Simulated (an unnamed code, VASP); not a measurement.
CoSi2: VASP beside the unnamed code

```
Co Si
1.0
    -2.71612    2.71612    2.40349
     2.71612   -2.71612    2.40349
     2.71612    2.71612   -2.40349
Co Si
2 4
Direct
  0.25000 0.25000 0.00000
  0.75000 0.75000 0.00000
  0.65836 0.15836 0.81673
  0.15836 0.34164 0.50000
  0.34164 0.84164 0.18327
  0.84164 0.65836 0.50000
```

Alike in both runs: functional PBEsol; k mesh 10 × 10 × 10; occupations gaussian, width 0.1 eV; no spin polarisation.

The unnamed code relaxed the structure, and its values are those at the end. VASP's run is a single point on that final structure, the one shown.

|  | VASP | unnamed code |
| --- | --- | --- |
| version | VASP 6.6.1 | unnamed code |
| potentials or method | VASP PAW PBE potentials, release 64 (Co, Si) | scalar-relativistic, plane waves, PAW |
| plane-wave cutoff (eV) | 600 | 420 |
| valence electrons in the cell | 34 | 50 |

```csv
,VASP,unnamed code,unnamed code less VASP
gap on the k mesh at the Fermi level (eV),none,none,-
pressure (GPa),0.0,0.0,-0.01
rms of the force components (eV/Å),0.007,0.001,-0.0061
```

VASP's potentials were made for PBE, not for PBEsol. A gap of «none» marks a metal or a gap that the smearing closes. VASP's potentials hold 34 valence electrons a cell and the unnamed code's 50, so a difference there can come from the potentials and not from the codes.

How long it took:

|  | VASP | unnamed code |
| --- | --- | --- |
| wall time | not given | 56 s |
| run on | 1 core | 1 thread |
| processor | AMD EPYC 9R45 (Zen 5) | Arm Neoverse V1 |
| launch command | `mpirun -np 1 vasp_std > vasp.out` | `dft run input.yaml --threads 1 --pin off --max-ram 2560MiB --backend cpu --events-out ev --progress --plain --runs-dir out` |

Each run was timed once on a host shared with other jobs, which can slow it. The unnamed code's time covers its whole relaxation, of 4 steps. The unnamed code was a development build. These times show the scale of the cost.
